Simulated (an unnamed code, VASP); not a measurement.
## SnO2 in VASP and in the unnamed code

```
Sn O
1.0
     3.45956    0.00000    0.00000
    -1.72978    2.99607    0.00000
     0.00000    0.00000    8.91312
Sn O
2 4
Cartesian
  0.0000 0.0000 4.4566
  0.0000 0.0000 0.0000
  1.7298 0.9987 3.5819
  1.7298 0.9987 0.8747
  0.0000 1.9974 5.3312
  0.0000 1.9974 8.0384
```

Alike in both runs: task single point; functional PBE; dispersion D3(BJ); k mesh 12 × 12 × 4; occupations gaussian, width 0.05 eV; no spin polarisation.

|  | VASP | unnamed code |
| --- | --- | --- |
| version | VASP 6.6.1 | unnamed code |
| potentials or method | VASP PAW PBE potentials, release 64 (Sn_d, O) | scalar-relativistic, plane waves, PAW |
| plane-wave cutoff (eV) | 520 | 420 |
| valence electrons in the cell | 52 | 52 |

|  | VASP | unnamed code | unnamed code less VASP |
| --- | --- | --- | --- |
| gap on the k mesh at the Fermi level (eV) | 0.06 | 0.08 | +0.019 |
| least direct gap on the mesh (eV) | 0.54 | 0.55 | +0.010 |
| pressure (GPa) | -10.1 | -10.5 | -0.38 |
| traceless stress, the component that is largest in VASP (GPa) | 16.68 | 17.05 | +0.368 |
| rms of the force components (eV/Å) | 0.023 | 0.009 | -0.0142 |

Atom by atom the forces differ by 0.014 eV/Å (rms over components).

Run times:

|  | VASP | unnamed code |
| --- | --- | --- |
| wall time | not given | 9.5 s |
| run on | 1 core | 1 thread |
| processor | Intel Xeon Platinum 8488C (Sapphire Rapids) | Arm Neoverse V1 |
| launch command | `mpirun -np 1 vasp_std > vasp.out` | `dft run input.yaml --threads 1 --pin off --max-ram 2560MiB --backend cpu --events-out ev --progress --plain --runs-dir out` |

Each time is that of a single run on a shared host, so it is rough. A run may also have computed things that aren't shown. The unnamed code was a development build. These times show the scale of the cost.
